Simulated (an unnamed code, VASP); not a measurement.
# Two plane-wave programs on SiO2

```
CELL_PARAMETERS angstrom
-2.47439 2.47439 3.65893
2.47439 -2.47439 3.65893
2.47439 2.47439 -3.65893
ATOMIC_POSITIONS crystal
Si 0.00000 0.00000 0.00000
Si 0.75000 0.25000 0.50000
O 0.37500 0.22246 0.34746
O 0.97246 0.62500 0.84746
O 0.77754 0.12500 0.15254
O 0.87500 0.02754 0.65254
```

Alike in both runs: task single point; functional r2SCAN; k mesh 6 × 6 × 6; occupations gaussian, width 0.02 eV; no spin polarisation.

```csv
,VASP,unnamed code
version,VASP 6.6.1,unnamed code
potentials or method,"VASP PAW PBE potentials, release 64 (Si, O)","scalar-relativistic, plane waves, PAW"
plane-wave cutoff (eV),520,500
valence electrons in the cell,32,32
```

|  | VASP | unnamed code | unnamed code less VASP |
| --- | --- | --- | --- |
| gap on the k mesh at the Fermi level (eV) | 6.55 | 6.55 | +0.002 |
| least direct gap on the mesh (eV) | 6.55 | 6.55 | +0.002 |
| pressure (GPa) | 0.2 | 0.0 | -0.17 |

VASP's potentials were made for PBE, not for r2SCAN.

How long it took:

- unnamed code: 19 s of wall time on 1 thread of an Intel Xeon Platinum 8375C (Ice Lake), started by `dft run input.yaml --threads 1 --pin off --max-ram 2560MiB --backend cpu --events-out ev --progress --plain --runs-dir out`.

Each time is that of a single run on a shared host, so it is rough. A time includes anything else that the run computed. The unnamed code was a development build.
